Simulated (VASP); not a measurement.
# WC (WC type) (P-6m2) in VASP: single point with PBE

Aim: the single point of WC (WC type) with PBE.

All numbers are computed with VASP 6.6.1; they aren't measurements. Logs are shortened: lines on timing, memory, paths and dates and some standing lists are left out, and cuts for length are marked.

## (1) The cell of the first run

Symmetry: P-6m2, No. 187, hexagonal system. The conventional cell has a = 2.922 Å, b = 2.922 Å, c = 2.846 Å, α = 90.00°, β = 90.00°, γ = 120.00°. Within 3.0 Å of W (site symmetry -6m2) lie 6 C at 2.21 Å and 8 W at 2.85 to 2.92 Å. Within 3.0 Å of C (site symmetry -6m2) lie 6 W at 2.21 Å and 8 C at 2.85 to 2.92 Å.

## (2) Single point, PBE

INCAR

```
  ALGO = Normal
  EDIFF = 1E-6
  ENCUT = 1300
  GGA = PE
  GGA_COMPAT = False
  ISIF = 2
  ISMEAR = -1
  LASPH = True
  LCHARG = True
  LELF = True
  LREAL = False
  LVHAR = True
  LWAVE = False
  NBANDS = 16
  NELM = 120
  PREC = Accurate
  SIGMA = 0.1
```

KPOINTS

```
k-points
0
Gamma
  17 17 15
```

POSCAR

```
WC
1.0
    2.9223597844      0.0000000000      0.0000000000
   -1.4611798922      2.5308378122      0.0000000000
    0.0000000000      0.0000000000      2.8462915895
W C
1 1
Direct
    0.0000000000      0.0000000000      0.0000000000
    0.3333333333      0.6666666667      0.5000000000
```

Potentials or basis: VASP PAW PBE potentials, release 64 (W_sv, C_h).

The run is started by

```bash
$ cat potpaw_PBE.64/W_sv/POTCAR potpaw_PBE.64/C_h/POTCAR > POTCAR
$ mpirun -np 1 vasp_std > vasp.out
```

OUTCAR:

```text
EDIFF = 1E-6
   ENCUT = 1300
   GGA = PE
   ISIF = 2
   ISMEAR = -1
   LASPH = True
   LREAL = False
   NELM = 120
   PREC = Accurate

 ion  position               nearest neighbor table
   1  0.000  0.000  0.000-   2 2.21   2 2.21   2 2.21   2 2.21   2 2.21   2 2.21
   2  0.333  0.667  0.500-   1 2.21   1 2.21   1 2.21   1 2.21   1 2.21   1 2.21

  LATTYP: Found a hexagonal cell.
 ALAT       =     2.9223597844
 C/A-ratio  =     0.9739702841

  Lattice vectors:

 A1 = (   2.9223597844,   0.0000000000,   0.0000000000)
 A2 = (  -1.4611798922,   2.5308378122,   0.0000000000)
 A3 = (   0.0000000000,   0.0000000000,   2.8462915895)

Analysis of symmetry for initial positions (statically):
=====================================================================
 Subroutine PRICEL returns:
 Original cell was already a primitive cell.

 Routine SETGRP: Setting up the symmetry group for a
 hexagonal supercell.

 Subroutine GETGRP returns: Found 12 space group operations
 (whereof 12 operations were pure point group operations)
 out of a pool of 24 trial point group operations.

The static configuration has the point symmetry D_3h.

Analysis of symmetry for dynamics (positions and initial velocities):
=====================================================================
 Subroutine PRICEL returns:
 Original cell was already a primitive cell.

 Routine SETGRP: Setting up the symmetry group for a
 hexagonal supercell.

 Subroutine GETGRP returns: Found 12 space group operations
 (whereof 12 operations were pure point group operations)
 out of a pool of 24 trial point group operations.

The dynamic configuration has the point symmetry D_3h.

 Subroutine INISYM returns: Found 12 space group operations
 (whereof 12 operations are pure point group operations),
 and found     1 'primitive' translations

----------------------------------------------------------------------------------------

                                     Primitive cell

  volume of cell :      21.0512

  direct lattice vectors                    reciprocal lattice vectors
     2.922359784  0.000000000  0.000000000     0.342189215  0.197563035  0.000000000
    -1.461179892  2.530837812  0.000000000     0.000000000  0.395126071  0.000000000
     0.000000000  0.000000000  2.846291589     0.000000000  0.000000000  0.351334348

[... 74 lines left out ...]
   PREC   = accura    normal or accurate (medium, high low for compatibility)
   ISTART =      0    job   : 0-new  1-cont  2-samecut
   ICHARG =      2    charge: 1-file 2-atom 10-const
   ISPIN  =      1    spin polarized calculation?
   LNONCOLLINEAR =      F non collinear calculations
   LSORBIT =      F    spin-orbit coupling
   LASPH  =      T    aspherical Exc in radial PAW
   ENCUT  = 1300.0 eV  95.55 Ry    9.77 a.u.   8.59  8.59  8.37*2*pi/ulx,y,z
   NELM   =    120;   NELMIN=  2; NELMDL= -5     # of ELM steps
   EDIFF  = 0.1E-05   stopping-criterion for ELM
   LREAL  =      F    real-space projection
   EDIFFG = 0.1E-04   stopping-criterion for IOM
   NSW    =      0    number of steps for IOM
   IBRION =     -1    ionic relax: 0-MD 1-quasi-New 2-CG
   NFREE  =      0    steps in history (QN), initial steepest desc. (CG)
   ISIF   =      2    stress and relaxation
   ISYM   =      2    0-nonsym 1-usesym 2-fastsym
   POTIM  = 0.5000    time-step for ionic-motion
   TEBEG  =    0.0;   TEEND  =   0.0 temperature during run
   PSTRESS=    0.0 pullay stress
   NELECT =      18.0000    total number of electrons
   NUPDOWN=      -1.0000    fix difference up-down
   EMIN   =  10.00;   EMAX   =-10.00  energy-range for DOS
   EFERMI =   0.00;   METHOD = LEGACY
   ISMEAR =    -1;   SIGMA  =   0.10  broadening in eV -4-tet -1-fermi 0-gaus
   EFERMI_NEDOS =   21; number of points for ismear=-14 and -15
   IALGO  =     38    algorithm
   IMIX   =      4    mixing-type and parameters
     AMIX     =   0.40;   BMIX     =  1.00
     AMIX_MAG =   1.60;   BMIX_MAG =  1.00
  volume/ion in A,a.u.               =      10.53        71.03
  Fermi-wavevector in a.u.,A,eV,Ry     =   1.553841  2.936333 32.850198  2.414421
  Thomas-Fermi vector in A             =   2.658013
   LORBIT       =      0    0 simple, 1 ext, 2 COOP (PROOUT), +10 PAW based schemes
   GGA     = PE    functional components
   LHFCALC =     F    Hartree Fock is set to
   AEXX    =    0.0000 exact exchange contribution
   IVDW    =     0    specifies the selected vdW correction
   LEPSILON=     F    determine dielectric tensor
   LRPA    =     F    only Hartree local field effects (RPA)
 non-spin polarized calculation
  energy-cutoff  :     1300.00
  volume of cell :       21.05
 maximum number of plane-waves:      2284
 NGX is ok and might be reduce to    36

 number of electron      18.0000000 magnetization

 Free energy of the ion-electron system (eV)
  ---------------------------------------------------
  ext. energy  EPLUGINS =         0.00000000
  ---------------------------------------------------
  free energy    TOTEN  =       -22.46081197 eV

  energy without entropy =      -22.45095785  energy(sigma->0) =      -22.45588491

 E-fermi :  11.2062     XC(G=0): -13.7540

 val. band max:       11.1830670822   @ k =   0.4706   0.0588   0.4000
 cond. band min:      11.2098973552   @ k =   0.0588   0.0588   0.3333
 fundamental gap:      0.0268302729
 Fermi energy:        11.2061661564

 k-point     1 :       0.0000    0.0000    0.0000
  band No.  band energies     occupation
      1     -62.8305      2.00000
      2     -26.8070      2.00000
      3     -26.7169      2.00000
      4     -26.7169      2.00000
      5      -3.1391      2.00000
      6       6.9740      2.00000
[... 433 lines left out ...]
      3     -26.8872      2.00000
      4     -26.7365      2.00000
      5      -1.1121      2.00000
      6       5.3380      2.00000
[... 8 lines left out ...]
     15      25.6684      0.00000
     16      28.4867      0.00000

 [... further k-points ...]
[... 5 lines left out ...]
  --------------------------------------------------------------------------------------
  -------------------------------------------------------------------------------------
  Total        0.1214017      0.1214017      0.1569312      0.0000000     -0.0000000      0.0000000
  in kB        9.2397046      9.2397046     11.9437998      0.0000000     -0.0000000      0.0000000
  external PRESSURE =      10.1410696 kB  Pullay stress =       0.0000000 kB

 VOLUME and BASIS-vectors are now :
 -----------------------------------------------------------------------------
  energy-cutoff  :     1300.00
  volume of cell :       21.05
      direct lattice vectors                 reciprocal lattice vectors
     2.922359784  0.000000000  0.000000000     0.342189215  0.197563035  0.000000000
    -1.461179892  2.530837812  0.000000000     0.000000000  0.395126071  0.000000000
     0.000000000  0.000000000  2.846291589     0.000000000  0.000000000  0.351334348

 POSITION                                       TOTAL-FORCE (eV/Angst)
 -----------------------------------------------------------------------------------
      0.00000      0.00000      0.00000         0.000000      0.000000      0.000000
     -0.00000      1.68723      1.42315        -0.000000      0.000000      0.000000
 -----------------------------------------------------------------------------------
    total drift:                                0.000000     -0.000000      0.000000

  FREE ENERGIE OF THE ION-ELECTRON SYSTEM (eV)
  ---------------------------------------------------
  free  energy   TOTEN  =       -22.4608119660 eV

  energy  without entropy=      -22.4509578543  energy(sigma->0) =      -22.45588491
```

OSZICAR:

```text
N       E                     dE             d eps       ncg     rms          rms(c)
DAV:   1     0.171368540993E+03    0.17137E+03   -0.16224E+04  8448   0.243E+03
DAV:   2    -0.190358784186E+02   -0.19040E+03   -0.18375E+03 10160   0.507E+02
DAV:   3    -0.254764977070E+02   -0.64406E+01   -0.63791E+01  9440   0.764E+01
DAV:   4    -0.255289617125E+02   -0.52464E-01   -0.52456E-01 10896   0.768E+00
DAV:   5    -0.255293065942E+02   -0.34488E-03   -0.34488E-03  9624   0.636E-01    0.315E+01
DAV:   6    -0.225447786085E+02    0.29845E+01   -0.57560E+00 12040   0.259E+01    0.811E+00
DAV:   7    -0.224881157077E+02    0.56663E-01   -0.46330E-01  8784   0.552E+00    0.598E+00
DAV:   8    -0.224620937684E+02    0.26022E-01   -0.75460E-02  9712   0.257E+00    0.106E+00
DAV:   9    -0.224608530713E+02    0.12407E-02   -0.31900E-03  9144   0.512E-01    0.116E-01
DAV:  10    -0.224608120048E+02    0.41067E-04   -0.36959E-04 10432   0.223E-01    0.388E-02
DAV:  11    -0.224608131976E+02   -0.11928E-05   -0.12347E-05  9640   0.360E-02    0.103E-02
DAV:  12    -0.224608120393E+02    0.11583E-05   -0.31168E-06  9640   0.170E-02    0.938E-04
DAV:  13    -0.224608119660E+02    0.73292E-07   -0.17127E-07  4528   0.401E-03
   1 F= -.22460812E+02 E0= -.22455885E+02  d E =-.985411E-02
```

stdout:

```text
POSCAR found type information on POSCAR W C
 POSCAR found :  2 types and       2 ions
 scaLAPACK will be used
 LDA part: xc-table for (Slater+PW92), standard interpolation
 POSCAR, INCAR and KPOINTS ok, starting setup
 FFT: planning ... GRIDC
 FFT: planning ... GRID_SOFT
 FFT: planning ... GRID
 WAVECAR not read
 entering main loop
```

Wall time 3 min (1 thread of Intel Xeon Platinum 8488C (Sapphire Rapids), shared host); peak memory 0.48 GiB.

Results:

| Property | Result |
| --- | --- |
| Free energy | -22.4608 eV |
| Pressure | 1.0 GPa |
| Band gap on the k mesh | zero (bands 9 and 10 overlap by 1.23 eV) |

Stress tensor (GPa, compression positive):
```
0.92 0.00 0.00
0.00 0.92 0.00
0.00 0.00 1.19
```

Caveat: spin-orbit coupling is left out, which moves the levels of the heavy elements.

The gap in the log of VASP goes by the Fermi energy; the results here count the filled bands.